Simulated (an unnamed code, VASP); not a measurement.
# La in VASP and in the unnamed code

```
La
1.0
     3.66136    0.00000    0.00000
    -1.83068    3.17083    0.00000
     0.00000    0.00000   11.71108
La
4
Direct
  0.00000 0.00000 0.00000
  0.00000 0.00000 0.50000
  0.33333 0.66667 0.25000
  0.66667 0.33333 0.75000
```

Alike in both runs: functional PBEsol; k mesh 15 × 15 × 4; occupations gaussian, width 0.1 eV; no spin polarisation.

The unnamed code relaxed the structure, and its values are those at the end. VASP's run is a single point on that final structure, the one shown.

|  | VASP | unnamed code |
| --- | --- | --- |
| version | VASP 6.6.1 | unnamed code |
| potentials or method | VASP PAW PBE potentials, release 64 (La) | scalar-relativistic, plane waves, PAW |
| plane-wave cutoff (eV) | 520 | 420 |
| valence electrons in the cell | 44 | 44 |

The unnamed code gave:

```
gap on the k mesh at the Fermi level (eV) : none
pressure (GPa)                            : 0.0
```

Task: What did VASP give for the same quantities?

Result: gap on the k mesh at the Fermi level (eV): none; pressure (GPa): 0.1.

VASP's potentials were made for PBE, not for PBEsol, and the unnamed code warns of the same on its side. A gap of «none» marks a metal or a gap that the smearing closes. The functional is the same, so the differences come from potentials, cutoffs and numerics.

Neither program's run includes spin-orbit coupling.

Time and hardware:

- unnamed code: 13 s of wall time on 4 threads of an Intel Xeon 6975P-C (Granite Rapids), started by `dft run input.yaml --threads 4 --pin off --max-ram 10240MiB --backend cpu --events-out ev --progress --plain --runs-dir out`.

Each run was timed once on a shared host, so it is rough. The unnamed code's time covers its whole relaxation, of 4 steps. The unnamed code was a development build. These times show the scale of the cost.
